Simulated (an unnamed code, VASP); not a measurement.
**Two plane-wave programs on Li2O**

The input INCAR:

```
SYSTEM = Li2O
PREC = Accurate
ENCUT = 750
EDIFF = 1E-6
ISMEAR = 0
SIGMA = 0.02
LREAL = .FALSE.
LASPH = .TRUE.
NELM = 120
ALGO = Normal
ISIF = 2
LWAVE = .FALSE.
LCHARG = .FALSE.
GGA = CA
NBANDS = 13
GGA_COMPAT = .FALSE.
```

Contents of KPOINTS:

```
regular mesh
0
G
  8 8 8
  0 0 0
```

POSCAR

```
Li2O
1.0
    0.0000000000      2.2872826100      2.2872826100
    2.2872826100      0.0000000000      2.2872826100
    2.2872826100      2.2872826100      0.0000000000
Li O
2 1
Direct
    0.2500000000      0.2500000000      0.2500000000
    0.7500000000      0.7500000000      0.7500000000
    0.0000000000      0.0000000000      0.0000000000
```

Input for the unnamed code:

```yaml
crystal:
  lattice:
    - [0.0, 2.28728261, 2.28728261]
    - [2.28728261, 0.0, 2.28728261]
    - [2.28728261, 2.28728261, 0.0]
  atoms:
    - { symbol: Li, position: [0.25, 0.25, 0.25] }
    - { symbol: Li, position: [0.75, 0.75, 0.75] }
    - { symbol: O, position: [0.0, 0.0, 0.0] }
basis:
  ecutwfc: 420
kpoints:
  mp_grid: { grid: [8, 8, 8] }
hamiltonian:
  xc: lda
scf:
  occupations: { method: gaussian, width: 0.02 }
output:
  forces: true
  stress: true
  eigenvalues: true
  populations: true
```

Alike in both runs: task single point; functional LDA; k mesh 8 × 8 × 8; occupations gaussian, width 0.02 eV; no spin polarisation.

|  | VASP | unnamed code |
| --- | --- | --- |
| version | VASP 6.6.1 | unnamed code |
| potentials or method | VASP PAW LDA potentials, release 64 (Li_sv, O), cutoff 750 eV | scalar-relativistic, plane waves, PAW |
| valence electrons in the cell | 12 | 12 |

|  | VASP | unnamed code | unnamed code less VASP |
| --- | --- | --- | --- |
| gap on the k mesh at the Fermi level (eV) | 4.85 | 4.86 | +0.007 |
| least direct gap on the mesh (eV) | 5.47 | 5.46 | -0.006 |
| pressure (GPa) | -4.8 | -4.5 | +0.26 |

LDA's correlation is that of Perdew and Zunger in VASP and of Perdew and Wang (1992) in the unnamed code.
